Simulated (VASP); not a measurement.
# SrMg6Cr (Amm2) in VASP: single point with PBE

Aim: the single point of SrMg6Cr with PBE.

Everything below comes from runs of VASP 6.6.1. Logs are shortened: lines on timing, memory, paths and dates and some standing lists are left out, and cuts for length are marked.

**1. The cell of the first run**

Symmetry: Amm2, No. 38, orthorhombic system. The conventional cell has a = 5.203 Å, b = 6.682 Å, c = 11.634 Å, α = 90.00°, β = 90.00°, γ = 90.00°. Within 4.3 Å of Sr (site symmetry mm2) lie 10 Mg at 3.29 to 3.42 Å and 2 Cr at 3.32 Å. Within 4.0 Å of Cr (site symmetry mm2) lie 10 Mg at 3.07 to 3.64 Å and 2 Sr at 3.32 Å. Mg (site symmetry mm2) has 10 Mg at 3.27 to 3.39 Å and 2 Cr at 3.35 Å within 4.3 Å. Mg (site symmetry m) has 2 Cr at 3.07 to 3.64 Å and 8 Mg at 3.13 to 3.55 Å and 2 Sr at 3.34 Å within 4.0 Å. Within 4.2 Å of Mg (site symmetry mm2) lie 10 Mg at 3.20 to 3.46 Å and 2 Sr at 3.34 Å. Within 4.2 Å of Mg (site symmetry m) lie 2 Cr at 3.16 Å and 8 Mg at 3.18 to 3.50 Å and 2 Sr at 3.29 to 3.42 Å.

**2. Single point, PBE, collinear spin, ferromagnetic start**

INCAR

```
SYSTEM = SrMg6Cr
PREC     = Accurate       ! precision mode
ENCUT    = 520            ! plane-wave cutoff, eV
EDIFF    = 1E-6           ! SCF threshold, eV
ISMEAR   = -1             ! smearing method
SIGMA    = 0.05           ! smearing width, eV
LREAL    = .FALSE.        ! projectors in reciprocal space
LASPH    = .TRUE.         ! aspherical terms in the spheres
NELM     = 150            ! most SCF steps
ALGO     = Fast           ! electronic algorithm
ISIF     = 2              ! what is computed and relaxed
LWAVE    = .FALSE.        ! write WAVECAR
LCHARG   = .FALSE.        ! write CHGCAR
ISPIN    = 2              ! spin polarisation
MAGMOM   = 0 3 0 0 0 0 0 0 ! initial moments
LORBIT   = 11             ! projections on sites
LMAXMIX  = 4              ! l up to which the mixer works
GGA      = PE             ! functional
NBANDS   = 31             ! bands
```

KPOINTS

```
regular mesh
0
G
  5 5 5
  0 0 0
```

POSCAR

```
SrMg6Cr
1.0
    5.2030810000      0.0000000000      0.0000000000
    0.0000000000      3.3412245000      5.8169345000
    0.0000000000     -3.3412245000      5.8169345000
Sr Cr Mg
1 1 6
Direct
    0.0000000000      0.8290620000      0.8290620000
    0.5000000000      0.6524330000      0.6524330000
    0.5000000000      0.1669280000      0.1669280000
    0.5000000000      0.6596790000      0.1906310000
    0.5000000000      0.1906310000      0.6596790000
    0.0000000000      0.3379250000      0.3379250000
    0.0000000000      0.8201270000      0.3432150000
    0.0000000000      0.3432150000      0.8201270000
```

Potentials or basis: VASP PAW PBE potentials, release 64 (Sr_sv, Cr_pv, Mg).

Launch:

```console
$ cat potpaw_PBE.64/Sr_sv/POTCAR potpaw_PBE.64/Cr_pv/POTCAR potpaw_PBE.64/Mg/POTCAR > POTCAR
$ mpirun -np 1 vasp_std > vasp.out
```

OUTCAR:

```text
SYSTEM = SrMg6Cr
   PREC = Accurate
   ENCUT = 520
   EDIFF = 1E-6
   ISMEAR = -1
   LREAL = .FALSE.
   LASPH = .TRUE.
   NELM = 150
   ISIF = 2
   ISPIN = 2
   LORBIT = 11
   GGA = PE

 ion  position               nearest neighbor table
   1  0.000  0.829  0.829-   7 3.29   8 3.29   2 3.32   2 3.32   5 3.34   4 3.34   4 3.34   5 3.34
                             6 3.34   6 3.34   8 3.42   7 3.42
   2  0.500  0.652  0.652-   4 3.07   5 3.07   7 3.16   8 3.16   7 3.16   8 3.16   1 3.32   1 3.32
                             3 3.35   3 3.35
   3  0.500  0.167  0.167-   6 3.27   6 3.27   8 3.29   7 3.29   7 3.29   8 3.29   4 3.33   5 3.33
                             2 3.35   2 3.35   4 3.39   5 3.39
   4  0.500  0.660  0.191-   2 3.07   5 3.13   7 3.18   7 3.18   6 3.20   6 3.20   3 3.33   1 3.34
                             1 3.34   3 3.39   5 3.55
   5  0.500  0.191  0.660-   2 3.07   4 3.13   8 3.18   8 3.18   6 3.20   6 3.20   3 3.33   1 3.34
                             1 3.34   3 3.39   4 3.55
   6  0.000  0.338  0.338-   4 3.20   5 3.20   4 3.20   5 3.20   7 3.25   8 3.25   3 3.27   3 3.27
                             1 3.34   1 3.34   7 3.46   8 3.46
   7  0.000  0.820  0.343-   2 3.16   2 3.16   4 3.18   4 3.18   8 3.19   6 3.25   3 3.29   3 3.29
                             1 3.29   1 3.42   6 3.46   8 3.50
   8  0.000  0.343  0.820-   2 3.16   2 3.16   5 3.18   5 3.18   7 3.19   6 3.25   3 3.29   3 3.29
                             1 3.29   1 3.42   6 3.46   7 3.50

  LATTYP: Found a base centered orthorhombic cell.
 ALAT       =     6.6824490000
 B/A-ratio  =     1.7409588910
 C/A-ratio  =     0.7786188866

  Lattice vectors:

 A1 = (   0.0000000000,   3.3412245000,  -5.8169345000)
 A2 = (   0.0000000000,   3.3412245000,   5.8169345000)
 A3 = (   5.2030810000,   0.0000000000,   0.0000000000)

Analysis of symmetry for initial positions (statically):
=====================================================================
 Subroutine PRICEL returns:
 Original cell was already a primitive cell.

 Routine SETGRP: Setting up the symmetry group for a
 base centered orthorhombic supercell.

 Subroutine GETGRP returns: Found  4 space group operations
 (whereof  4 operations were pure point group operations)
 out of a pool of  8 trial point group operations.

The static configuration has the point symmetry C_2v.

Analysis of symmetry for dynamics (positions and initial velocities):
=====================================================================
 Subroutine PRICEL returns:
 Original cell was already a primitive cell.

 Routine SETGRP: Setting up the symmetry group for a
 base centered orthorhombic supercell.

 Subroutine GETGRP returns: Found  4 space group operations
 (whereof  4 operations were pure point group operations)
 out of a pool of  8 trial point group operations.

The dynamic configuration has the point symmetry C_2v.

Analysis of structural, dynamic, and magnetic symmetry:
=====================================================================
 Subroutine PRICEL returns:
 Original cell was already a primitive cell.

 Routine SETGRP: Setting up the symmetry group for a
 base centered orthorhombic supercell.

 Subroutine GETGRP returns: Found  4 space group operations
 (whereof  4 operations were pure point group operations)
 out of a pool of  8 trial point group operations.

The overall configuration has the point symmetry C_2v.

 Subroutine INISYM returns: Found  4 space group operations
 (whereof  4 operations are pure point group operations),
 and found     1 'primitive' translations

----------------------------------------------------------------------------------------

                                     Primitive cell

  volume of cell :     202.2509

  direct lattice vectors                    reciprocal lattice vectors
     5.203081000  0.000000000  0.000000000     0.192193817  0.000000000  0.000000000
     0.000000000  3.341224500  5.816934500     0.000000000  0.149645736  0.085955927
     0.000000000 -3.341224500  5.816934500     0.000000000 -0.149645736  0.085955927

  length of vectors
     5.203081000  6.708241807  6.708241807     0.192193817  0.172575397  0.172575397

  position of ions in fractional coordinates (direct lattice)
     0.000000000  0.829062000  0.829062000
     0.500000000  0.652433000  0.652433000
     0.500000000  0.166928000  0.166928000
     0.500000000  0.659679000  0.190631000
     0.500000000  0.190631000  0.659679000
     0.000000000  0.337925000  0.337925000
     0.000000000  0.820127000  0.343215000
     0.000000000  0.343215000  0.820127000

  ion indices of the primitive-cell ions
   primitive index   ion index
                 1           1
                 2           2
                 3           3
                 4           4
                 5           5
                 6           6
                 7           7
                 8           8

[... 27 lines left out ...]
            Coordinates               Weight
  0.000000  0.000000  0.000000      1.000000
  0.200000  0.000000  0.000000      2.000000
  0.400000  0.000000  0.000000      2.000000
  0.000000  0.200000 -0.000000      4.000000
  0.200000  0.200000 -0.000000      8.000000
  0.400000  0.200000 -0.000000      8.000000
[... 16 lines left out ...]
  0.200000  0.400000  0.400000      4.000000
  0.400000  0.400000  0.400000      4.000000
 [... further k-points ...]
   k-points           NKPTS =     27   k-points in BZ     NKDIM =     27   number of bands    NBANDS=     31
   number of dos      NEDOS =    301   number of ions     NIONS =      8
   total plane-waves  NPLWV = 100000
   dimension x,y,z NGX =    40 NGY =   50 NGZ =   50
   dimension x,y,z NGXF=    80 NGYF=  100 NGZF=  100
   ions per type =               1   1   6
   NGX,Y,Z   is equivalent  to a cutoff of  12.78, 12.39, 12.39 a.u.
   NGXF,Y,Z  is equivalent  to a cutoff of  25.56, 24.78, 24.78 a.u.
 SYSTEM =  SrMg6Cr
   PREC   = accura    normal or accurate (medium, high low for compatibility)
   ISTART =      0    job   : 0-new  1-cont  2-samecut
   ICHARG =      2    charge: 1-file 2-atom 10-const
   ISPIN  =      2    spin polarized calculation?
   LNONCOLLINEAR =      F non collinear calculations
   LSORBIT =      F    spin-orbit coupling
   LASPH  =      T    aspherical Exc in radial PAW
   ENCUT  =  520.0 eV  38.22 Ry    6.18 a.u.   9.67 12.47 12.47*2*pi/ulx,y,z
   NELM   =    150;   NELMIN=  2; NELMDL= -5     # of ELM steps
   EDIFF  = 0.1E-05   stopping-criterion for ELM
   LREAL  =      F    real-space projection
   EDIFFG = 0.1E-04   stopping-criterion for IOM
   NSW    =      0    number of steps for IOM
   IBRION =     -1    ionic relax: 0-MD 1-quasi-New 2-CG
   NFREE  =      0    steps in history (QN), initial steepest desc. (CG)
   ISIF   =      2    stress and relaxation
   ISYM   =      2    0-nonsym 1-usesym 2-fastsym
   POTIM  = 0.5000    time-step for ionic-motion
   TEBEG  =    0.0;   TEEND  =   0.0 temperature during run
   PSTRESS=    0.0 pullay stress
   NELECT =      34.0000    total number of electrons
   NUPDOWN=      -1.0000    fix difference up-down
   EMIN   =  10.00;   EMAX   =-10.00  energy-range for DOS
   EFERMI =   0.00;   METHOD = LEGACY
   ISMEAR =    -1;   SIGMA  =   0.05  broadening in eV -4-tet -1-fermi 0-gaus
   EFERMI_NEDOS =   21; number of points for ismear=-14 and -15
   IALGO  =     68    algorithm
   IMIX   =      4    mixing-type and parameters
     AMIX     =   0.40;   BMIX     =  1.00
     AMIX_MAG =   1.60;   BMIX_MAG =  1.00
  volume/ion in A,a.u.               =      25.28       170.61
  Fermi-wavevector in a.u.,A,eV,Ry     =   0.903520  1.707405 11.107089  0.816348
  Thomas-Fermi vector in A             =   2.026855
   LORBIT       =     11    0 simple, 1 ext, 2 COOP (PROOUT), +10 PAW based schemes
   GGA     = PE    functional components
   LHFCALC =     F    Hartree Fock is set to
   AEXX    =    0.0000 exact exchange contribution
   IVDW    =     0    specifies the selected vdW correction
   LEPSILON=     F    determine dielectric tensor
   LRPA    =     F    only Hartree local field effects (RPA)
 spin polarized calculation
 RMM-DIIS sequential band-by-band and
  energy-cutoff  :      520.00
  volume of cell :      202.25
 maximum number of plane-waves:      5466
 NGX is ok and might be reduce to    40

 number of electron      33.9999999 magnetization       4.4687431

 Free energy of the ion-electron system (eV)
  ---------------------------------------------------
  ext. energy  EPLUGINS =         0.00000000
  ---------------------------------------------------
  free energy    TOTEN  =       -18.43694599 eV

  energy without entropy =      -18.40405967  energy(sigma->0) =      -18.42050283

 E-fermi :   2.6462     XC(G=0):  -8.6014

 val. band max:        2.6154681155   @ k =   0.0000   0.4000   0.4000
 cond. band min:       2.6564143278   @ k =   0.2000  -0.4000   0.4000
 fundamental gap:      0.0409462124
 Fermi energy:         2.6461581646

 spin component 1

 k-point     1 :       0.0000    0.0000    0.0000
  band No.  band energies     occupation
      1     -41.3666      1.00000
      2     -41.3630      1.00000
      3     -41.3619      1.00000
      4     -32.7083      1.00000
      5     -14.8376      1.00000
      6     -14.8213      1.00000
[... 757 lines left out ...]
     28       6.2420      0.00000
     29       6.6046      0.00000

 [... further k-points ...]

 spin component 2

 k-point     1 :       0.0000    0.0000    0.0000
  band No.  band energies     occupation
      1     -37.5898      1.00000
      2     -37.5532      1.00000
      3     -37.5525      1.00000
      4     -32.6937      1.00000
      5     -14.8269      1.00000
      6     -14.8099      1.00000
[... 757 lines left out ...]
     28       6.5796      0.00000
     29       6.9065      0.00000

 [... further k-points ...]

 [bands above 29 left out]

------------------------ aborting loop because EDIFF is reached ----------------------------------------

  FORCE on cell =-STRESS in cart. coord.  units (eV):
  Direction    XX          YY          ZZ          XY          YZ          ZX
  --------------------------------------------------------------------------------------
  -------------------------------------------------------------------------------------
  Total        0.1173310     -0.0108005      0.0723015      0.0000000      0.0000000      0.0000000
  in kB        0.9294645     -0.0855590      0.5727531      0.0000000      0.0000000      0.0000000
  external PRESSURE =       0.4722196 kB  Pullay stress =       0.0000000 kB

 VOLUME and BASIS-vectors are now :
 -----------------------------------------------------------------------------
  energy-cutoff  :      520.00
  volume of cell :      202.25
      direct lattice vectors                 reciprocal lattice vectors
     5.203081000  0.000000000  0.000000000     0.192193817  0.000000000  0.000000000
     0.000000000  3.341224500  5.816934500     0.000000000  0.149645736  0.085955927
     0.000000000 -3.341224500  5.816934500     0.000000000 -0.149645736  0.085955927

 POSITION                                       TOTAL-FORCE (eV/Angst)
 -----------------------------------------------------------------------------------
      0.00000      0.00000      9.64520         0.000000      0.000000     -0.045513
      2.60154      0.00000      7.59032         0.000000      0.000000     -0.084806
      2.60154      0.00000      1.94202         0.000000      0.000000      0.023984
      2.60154      1.56719      4.94620         0.000000     -0.066788      0.063374
      2.60154     -1.56719      4.94620         0.000000      0.066788      0.063374
      0.00000      0.00000      3.93138         0.000000      0.000000     -0.006474
      0.00000      1.59347      6.76708         0.000000     -0.002176     -0.006969
      0.00000     -1.59347      6.76708         0.000000      0.002176     -0.006969
 -----------------------------------------------------------------------------------
    total drift:                               -0.000000     -0.000000     -0.001120

  FREE ENERGIE OF THE ION-ELECTRON SYSTEM (eV)
  ---------------------------------------------------
  free  energy   TOTEN  =       -18.4369459926 eV

  energy  without entropy=      -18.4040596666  energy(sigma->0) =      -18.42050283

 total charge

# of ion       s       p       d       tot
------------------------------------------
    1        2.047   5.763   0.270   8.080
    2        0.283   6.109   4.073  10.465
    3        0.193   0.106   0.010   0.309
    4        0.223   0.117   0.010   0.349
    5        0.223   0.117   0.010   0.349
    6        0.228   0.116   0.009   0.353
    7        0.223   0.117   0.010   0.350
    8        0.223   0.117   0.010   0.350
--------------------------------------------------
tot          3.643  12.563   4.401  20.606

 magnetization (x)

# of ion       s       p       d       tot
------------------------------------------
    1        0.000   0.011   0.009   0.020
    2        0.074   0.043   3.754   3.872
    3       -0.011  -0.002   0.001  -0.012
    4       -0.010   0.001   0.001  -0.008
    5       -0.010   0.001   0.001  -0.008
    6        0.006   0.002  -0.000   0.008
    7       -0.010   0.001   0.001  -0.008
    8       -0.010   0.001   0.001  -0.008
--------------------------------------------------
tot          0.031   0.057   3.768   3.856
```

It took 10 min on 1 thread of Intel Xeon Platinum 8375C at 2.90GHz (Ice Lake), shared host; peak memory 0.56 GiB.

Results:

- Free energy: -18.4369 eV
- Pressure: 0.0 GPa
- Largest force: 0.092 eV/Å
- Net moment: 4.47 μB per cell
- Site moments: Sr +0.02; Cr +3.87; Mg -0.01, +0.01 (each value once) μB
- Valence electrons inside the program's atomic spheres: Sr 8.08; Cr 10.46; Mg 0.31, 0.35 (each value once)

Forces in eV/Å, atoms in the order of the input:
```
Sr   0.000  0.000 -0.046
Cr   0.000  0.000 -0.085
Mg   0.000  0.000  0.024
Mg   0.000 -0.067  0.063
Mg   0.000  0.067  0.063
Mg   0.000  0.000 -0.006
Mg   0.000 -0.002 -0.007
Mg   0.000  0.002 -0.007
```

Stress tensor (GPa, compression positive):
```
 0.09  0.00  0.00
 0.00 -0.01  0.00
 0.00  0.00  0.06
```

Levels at points of the mesh, in eV from the Fermi level:
Spin up:
```tsv
k point	band 15	band 16	band 17	band 18	band 19	band 20	band 21	band 22	band 23	band 24
(0.00, 0.00, 0.00)	-1.46	-1.44	-1.11	-0.78	-0.59	-0.53	0.38	1.55	1.62	2.72
```
Spin down:
| k point | band 13 | band 14 | band 15 | band 16 | band 17 | band 18 |
| --- | --- | --- | --- | --- | --- | --- |
| (0.00, 0.00, 0.00) | -1.27 | -0.85 | -0.79 | -0.21 | 1.10 | 1.41 |
